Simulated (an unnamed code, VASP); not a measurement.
## Mn: VASP beside the unnamed code

Contents of INCAR:

```
SYSTEM = Mn
PREC = Accurate ; ENCUT = 510
EDIFF = 1E-6 ; ISMEAR = -1
SIGMA = 0.01 ; LREAL = .FALSE.
LASPH = .TRUE. ; NELM = 200
ALGO = Normal ; ISIF = 2
LWAVE = .FALSE. ; LCHARG = .TRUE.
ISPIN = 2 ; MAGMOM = 5
LORBIT = 11 ; LMAXMIX = 4
LELF = .TRUE. ; LVHAR = .TRUE.
NBANDS = 18 ; ISYM = 0
GGA_COMPAT = .FALSE.
```

The input KPOINTS:

```
Automatic mesh
0
G
  1 1 1
  0 0 0
```

POSCAR

```
Mn
1.0
   14.0000000000      0.0000000000      0.0000000000
    0.0000000000     14.4000000000      0.0000000000
    0.0000000000      0.0000000000     14.8000000000
Mn
1
Direct
    0.5000000000      0.5000000000      0.5000000000
```

Input for the unnamed code:

```yaml
crystal:
  lattice:
    - [14.0, 0.0, 0.0]
    - [0.0, 14.4, 0.0]
    - [0.0, 0.0, 14.8]
  atoms:
    - { symbol: Mn, position: [0.5, 0.5, 0.5], spin: 5.0 }
  symmetry: { detect: false, time_reversal: true }
hamiltonian:
  xc: lda
  pseudopotentials:
    kind: paw
    paw:
      Mn: "pseudopotentials/Mn.paw"
basis:
  ecutwfc: 420
  fft_grid_basis: typed
kpoints:
  mp_grid: { grid: [1, 1, 1], shift: [0, 0, 0] }
magnetization:
  spin_polarized: true
scf:
  occupations: { method: fermi_dirac, width: 0.01 }
```

Alike in both runs: task single point; functional LDA; k mesh 1 × 1 × 1; occupations fermi-dirac, width 0.01 eV; collinear spin.

|  | VASP | unnamed code |
| --- | --- | --- |
| version | VASP 6.6.1 | unnamed code |
| potentials or method | VASP PAW LDA potentials, release 64 (Mn_sv) | plane waves (420 eV) with PAW, scalar-relativistic |
| plane-wave cutoff (eV) | 510 | 420 |
| valence electrons in the cell | 15 | 15 |

|  | VASP | unnamed code | unnamed code less VASP |
| --- | --- | --- | --- |
| gap on the k mesh at the Fermi level (eV) | 0.42 | 0.50 | +0.087 |
| net moment per atom (μB) | 5.00 | 5.00 | 0.000 |
| size of the moment on the site where the two differ most (μB) | 4.47 | 5.00 | +0.532 |

The unnamed code warns that its potentials were made for another functional, while VASP's fit it. LDA's correlation is that of Perdew and Zunger in VASP and of Perdew and Wang (1992) in the unnamed code. Site moments also hang on the region over which each program counts them.
